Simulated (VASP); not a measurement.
# Sb (Pm-3m) in VASP: relaxation of cell and atoms with r2SCAN

Aim: the relaxation of cell and atoms of Sb with r2SCAN.

All numbers are computed with VASP 6.6.1; they aren't measurements. Logs are shortened: lines on timing, memory, paths and dates and some standing lists are left out, and cuts for length are marked.

### 1 The cell of the first run

It takes space group Pm-3m (No. 221, cubic). Conventional cell: a = 3.210 Å, b = 3.210 Å, c = 3.210 Å, α = 90.00°, β = 90.00°, γ = 90.00°. Sb (site symmetry m-3m) has 6 Sb at 3.21 Å within 4.2 Å.

This isn't the form of Sb at room conditions, which is rhombohedral.

### 2 Relaxation of cell and atoms, r2SCAN

The input, POSCAR:

```
Sb
1.0
    3.2100000000      0.0000000000      0.0000000000
    0.0000000000      3.2100000000      0.0000000000
    0.0000000000      0.0000000000      3.2100000000
Sb
1
Direct
    0.0000000000      0.0000000000      0.0000000000
```

The input, INCAR.step1:

```
SYSTEM = Sb
PREC = Accurate
ENCUT = 550
ISMEAR = -1
SIGMA = 0.1
LREAL = .False.
LASPH = .True.
NELM = 120
GGA = PE
ALGO = Normal
EDIFF = 1E-5
LWAVE = .True.
LCHARG = .False.
GGA_COMPAT = .False.
IBRION = 2
ISIF = 3
EDIFFG = -0.005
NELMIN = 4
NSW = 100
```

The input, INCAR.step2:

```
SYSTEM = Sb
PREC = Accurate
ENCUT = 550
EDIFF = 1E-7
ISMEAR = -1
SIGMA = 0.1
LREAL = .False.
LASPH = .True.
NELM = 120
ALGO = Normal
ISIF = 3
LWAVE = .False.
LCHARG = .False.
METAGGA = R2SCAN
LMIXTAU = .True.
IBRION = 2
NSW = 60
EDIFFG = -0.03
ISTART = 1
GGA_COMPAT = .False.
NELMIN = 4
```

The input, KPOINTS:

```
Automatic mesh
0
Gamma
  6 6 6
  0 0 0
```

Potentials or basis: VASP PAW PBE potentials, release 64 (Sb).

Command:

```sh
$ cat potpaw_PBE.64/Sb/POTCAR > POTCAR
$ cp INCAR.step1 INCAR
$ mpirun -np 1 vasp_std > vasp.out
$ cp INCAR.step2 INCAR
$ mpirun -np 1 vasp_std > vasp.out
```

OUTCAR:

```text
SYSTEM = Sb
   PREC = Accurate
   ENCUT = 550
   EDIFF = 1E-7
   ISMEAR = -1
   LREAL = .False.
   LASPH = .True.
   NELM = 120
   ISIF = 3
   METAGGA = R2SCAN
   IBRION = 2
   NSW = 60
   EDIFFG = -0.03
   ISTART = 1
   NELMIN = 4

 ion  position               nearest neighbor table
   1  0.000  0.000  0.000-

  LATTYP: Found a simple cubic cell.
 ALAT       =     3.2100000000

  Lattice vectors:

 A1 = (   3.2100000000,   0.0000000000,   0.0000000000)
 A2 = (   0.0000000000,   3.2100000000,   0.0000000000)
 A3 = (   0.0000000000,   0.0000000000,   3.2100000000)

Analysis of symmetry for initial positions (statically):
=====================================================================
 Subroutine PRICEL returns:
 Original cell was already a primitive cell.

 Routine SETGRP: Setting up the symmetry group for a
 simple cubic supercell.

 Subroutine GETGRP returns: Found 48 space group operations
 (whereof 48 operations were pure point group operations)
 out of a pool of 48 trial point group operations.

The static configuration has the point symmetry O_h .

Analysis of symmetry for dynamics (positions and initial velocities):
=====================================================================
 Subroutine PRICEL returns:
 Original cell was already a primitive cell.

 Routine SETGRP: Setting up the symmetry group for a
 simple cubic supercell.

 Subroutine GETGRP returns: Found 48 space group operations
 (whereof 48 operations were pure point group operations)
 out of a pool of 48 trial point group operations.

The dynamic configuration has the point symmetry O_h .

 Subroutine INISYM returns: Found 48 space group operations
 (whereof 48 operations are pure point group operations),
 and found     1 'primitive' translations

----------------------------------------------------------------------------------------

                                     Primitive cell

  volume of cell :      33.0762

  direct lattice vectors                    reciprocal lattice vectors
     3.210000000  0.000000000  0.000000000     0.311526480  0.000000000  0.000000000
     0.000000000  3.210000000  0.000000000     0.000000000  0.311526480  0.000000000
     0.000000000  0.000000000  3.210000000     0.000000000  0.000000000  0.311526480

  length of vectors
     3.210000000  3.210000000  3.210000000     0.311526480  0.311526480  0.311526480

  position of ions in fractional coordinates (direct lattice)
     0.000000000  0.000000000  0.000000000

  ion indices of the primitive-cell ions
   primitive index   ion index
                 1           1

----------------------------------------------------------------------------------------

 KPOINTS: Automatic mesh

Automatic generation of k-mesh.
 Grid dimensions read from file:
 generate k-points for:    6    6    6

 Generating k-lattice:

  Cartesian coordinates                     Fractional coordinates (reciprocal lattice)
     0.051921080  0.000000000  0.000000000     0.166666667  0.000000000  0.000000000
     0.000000000  0.051921080  0.000000000     0.000000000  0.166666667  0.000000000
     0.000000000  0.000000000  0.051921080     0.000000000  0.000000000  0.166666667

  Length of vectors
     0.051921080  0.051921080  0.051921080

  Shift w.r.t. Gamma in fractional coordinates (k-lattice)
     0.000000000  0.000000000  0.000000000

 Subroutine IBZKPT returns following result:
 ===========================================

 Found     20 irreducible k-points:

 Following reciprocal coordinates:
            Coordinates               Weight
  0.000000  0.000000  0.000000      1.000000
  0.166667  0.000000  0.000000      6.000000
  0.333333  0.000000  0.000000      6.000000
  0.500000  0.000000  0.000000      3.000000
  0.166667  0.166667  0.000000     12.000000
  0.333333  0.166667  0.000000     24.000000
[... 12 lines left out ...]
  0.500000  0.500000  0.333333      6.000000
  0.500000  0.500000  0.500000      1.000000
   k-points           NKPTS =     20   k-points in BZ     NKDIM =     20   number of bands    NBANDS=      6
   number of dos      NEDOS =    301   number of ions     NIONS =      1
   total plane-waves  NPLWV =  21952
   dimension x,y,z NGX =    28 NGY =   28 NGZ =   28
   dimension x,y,z NGXF=    56 NGYF=   56 NGZF=   56
   ions per type =               1
   NGX,Y,Z   is equivalent  to a cutoff of  14.50, 14.50, 14.50 a.u.
   NGXF,Y,Z  is equivalent  to a cutoff of  29.00, 29.00, 29.00 a.u.
 SYSTEM =  Sb
   PREC   = accura    normal or accurate (medium, high low for compatibility)
   ISTART =      1    job   : 0-new  1-cont  2-samecut
   ICHARG =      0    charge: 1-file 2-atom 10-const
   ISPIN  =      1    spin polarized calculation?
   LNONCOLLINEAR =      F non collinear calculations
   LSORBIT =      F    spin-orbit coupling
   LASPH  =      T    aspherical Exc in radial PAW
   ENCUT  =  550.0 eV  40.42 Ry    6.36 a.u.   6.14  6.14  6.14*2*pi/ulx,y,z
   NELM   =    120;   NELMIN=  4; NELMDL=  0     # of ELM steps
   EDIFF  = 0.1E-06   stopping-criterion for ELM
   LREAL  =      F    real-space projection
   EDIFFG = -.3E-01   stopping-criterion for IOM
   NSW    =     60    number of steps for IOM
   IBRION =      2    ionic relax: 0-MD 1-quasi-New 2-CG
   NFREE  =      1    steps in history (QN), initial steepest desc. (CG)
   ISIF   =      3    stress and relaxation
   ISYM   =      2    0-nonsym 1-usesym 2-fastsym
   POTIM  = 0.5000    time-step for ionic-motion
   TEBEG  =    0.0;   TEEND  =   0.0 temperature during run
   PSTRESS=    0.0 pullay stress
   NELECT =       5.0000    total number of electrons
   NUPDOWN=      -1.0000    fix difference up-down
   EMIN   =  10.00;   EMAX   =-10.00  energy-range for DOS
   EFERMI =   0.00;   METHOD = LEGACY
   ISMEAR =    -1;   SIGMA  =   0.10  broadening in eV -4-tet -1-fermi 0-gaus
   EFERMI_NEDOS =   21; number of points for ismear=-14 and -15
   IALGO  =     38    algorithm
   IMIX   =      4    mixing-type and parameters
     AMIX     =   0.40;   BMIX     =  1.00
     AMIX_MAG =   1.60;   BMIX_MAG =  1.00
  volume/ion in A,a.u.               =      33.08       223.21
  Fermi-wavevector in a.u.,A,eV,Ry     =   0.872087  1.648005 10.347716  0.760536
  Thomas-Fermi vector in A             =   1.991287
   LORBIT       =      0    0 simple, 1 ext, 2 COOP (PROOUT), +10 PAW based schemes
   METAGGA = R2SCAN    functional components
   LHFCALC =     F    Hartree Fock is set to
   AEXX    =    0.0000 exact exchange contribution
   IVDW    =     0    specifies the selected vdW correction
   LEPSILON=     F    determine dielectric tensor
   LRPA    =     F    only Hartree local field effects (RPA)
 conjugate gradient relaxation of ions
 non-spin polarized calculation
  energy-cutoff  :      550.00
  volume of cell :       33.08
 maximum number of plane-waves:       992
 NGX is ok and might be reduce to    28

--------------------------------------- Ionic step        1  -------------------------------------------

 number of electron       5.0000000 magnetization

 Free energy of the ion-electron system (eV)
  ---------------------------------------------------
  ext. energy  EPLUGINS =         0.00000000
  ---------------------------------------------------
  free energy    TOTEN  =       -25.62248315 eV

  energy without entropy =      -25.60212853  energy(sigma->0) =      -25.61230584

 E-fermi :   6.0342     XC(G=0):  -9.6447

 val. band max:        5.9301443606   @ k =   0.1667   0.0000   0.0000
 cond. band min:       6.1324701214   @ k =   0.1667   0.1667   0.0000
 fundamental gap:      0.2023257608
 Fermi energy:         6.0342124957

 k-point     1 :       0.0000    0.0000    0.0000
  band No.  band energies     occupation
      1      -6.3778      2.00000
      2       8.9806      0.00000
      3       8.9806      0.00000
      4       8.9806      0.00000
      5      12.9822      0.00000
      6      12.9822      0.00000

 k-point     2 :       0.1667    0.0000    0.0000
  band No.  band energies     occupation
      1      -6.0017      2.00000
      2       5.9301      1.47796
      3       9.3353      0.00000
      4       9.3353      0.00000
      5      13.2936      0.00000
      6      14.1122      0.00000
[... 217 lines left out ...]
 POSITION                                       TOTAL-FORCE (eV/Angst)
 -----------------------------------------------------------------------------------
      0.00000      0.00000      0.00000         0.000000     -0.000000      0.000000
 -----------------------------------------------------------------------------------
    total drift:                                0.000000     -0.000000      0.000000

  FREE ENERGIE OF THE ION-ELECTRON SYSTEM (eV)
  ---------------------------------------------------
  free  energy   TOTEN  =       -25.6707316597 eV

  energy  without entropy=      -25.6533698603  energy(sigma->0) =      -25.66205076

--------------------------------------- Ionic step        3  -------------------------------------------

 number of electron       5.0000000 magnetization

 Free energy of the ion-electron system (eV)
  ---------------------------------------------------
  ext. energy  EPLUGINS =         0.00000000
  ---------------------------------------------------
  free energy    TOTEN  =       -25.67503488 eV

  energy without entropy =      -25.65523042  energy(sigma->0) =      -25.66513265

 E-fermi :   7.4155     XC(G=0): -10.1292

 val. band max:        7.3464045041   @ k =   0.1667   0.1667   0.0000
 cond. band min:       7.5016466100   @ k =   0.5000   0.3333   0.3333
 fundamental gap:      0.1552421059
 Fermi energy:         7.4154566856

 k-point     1 :       0.0000    0.0000    0.0000
  band No.  band energies     occupation
      1      -5.8857      2.00000
      2      10.5857      0.00000
      3      10.5857      0.00000
      4      10.5857      0.00000
      5      14.3820      0.00000
      6      14.3820      0.00000

 k-point     2 :       0.1667    0.0000    0.0000
  band No.  band energies     occupation
      1      -5.4621      2.00000
      2       7.1645      1.84962
      3      10.9986      0.00000
      4      10.9986      0.00000
      5      14.7129      0.00000
      6      15.8419      0.00000
[... 182 lines left out ...]
 POSITION                                       TOTAL-FORCE (eV/Angst)
 -----------------------------------------------------------------------------------
      0.00000      0.00000      0.00000         0.000000      0.000000      0.000000
 -----------------------------------------------------------------------------------
    total drift:                                0.000000     -0.000000      0.000000

  FREE ENERGIE OF THE ION-ELECTRON SYSTEM (eV)
  ---------------------------------------------------
  free  energy   TOTEN  =       -25.6750348795 eV

  energy  without entropy=      -25.6552304239  energy(sigma->0) =      -25.66513265

 reached required accuracy - stopping structural energy minimisation
```

Run time: 96 s. Hardware: 1 thread of Intel Xeon 8481C, shared host; peak memory 0.17 GiB.

Results:

| Property | Result |
| --- | --- |
| Free energy | -25.6750 eV |
| Relaxed volume | 29.67 Å³/atom |
| Relaxed cell | a = 3.096 Å, b = 3.096 Å, c = 3.096 Å, α = 90.00°, β = 90.00°, γ = 90.00° |
| Space group after relaxing (to 0.1 Å) | Pm-3m (No. 221) |
| Energy gained by relaxing | 52.6 meV/atom |
| Ionic steps | 3 |
| Pressure after relaxing | 0.0 GPa |
| Band gap on the k mesh | zero (an odd number of electrons rules out a gap without spin polarisation) |

The path:
```tsv
step	energy change (eV)	largest force (eV/Å)	pressure (GPa)	volume (Å³)
1	0.0000	0.0000	-4.51	33.08
2	-0.0482	0.0000	1.66	28.82
3	-0.0526	0.0000	0.01	29.67
```

Final structure:
```cif
data_structure
_symmetry_space_group_name_H-M 'P 1'
_symmetry_Int_Tables_number 1
_cell_length_a 3.0960
_cell_length_b 3.0960
_cell_length_c 3.0960
_cell_angle_alpha 90.000
_cell_angle_beta 90.000
_cell_angle_gamma 90.000
_cell_volume 29.67
loop_
_atom_site_label
_atom_site_type_symbol
_atom_site_fract_x
_atom_site_fract_y
_atom_site_fract_z
_atom_site_occupancy
Sb1 Sb 0.00000 0.00000 0.00000 1
```

Levels at points of the mesh, in eV from the Fermi level:
```csv
k point,band 1,band 2,band 3,band 4,band 5
"(0.00, 0.00, 0.00)",-13.30,3.17,3.17,3.17,6.97
"(0.50, 0.00, 0.00)",-10.71,-6.19,5.32,5.32,9.07
"(0.50, 0.50, 0.00)",-7.91,-4.10,-4.10,2.17,7.55
"(0.50, 0.50, 0.50)",-4.70,-2.10,-2.10,-2.10,4.88
```

Caveat: the PAW data sets were made with another functional, which shifts forces and pressure a little; spin-orbit coupling is left out, which moves the levels of the heavy elements; an odd number of electrons without spin polarisation forces a metal; a magnetic or distorted state may lie lower.

The gap in the log of VASP goes by the Fermi energy; the results here count the filled bands.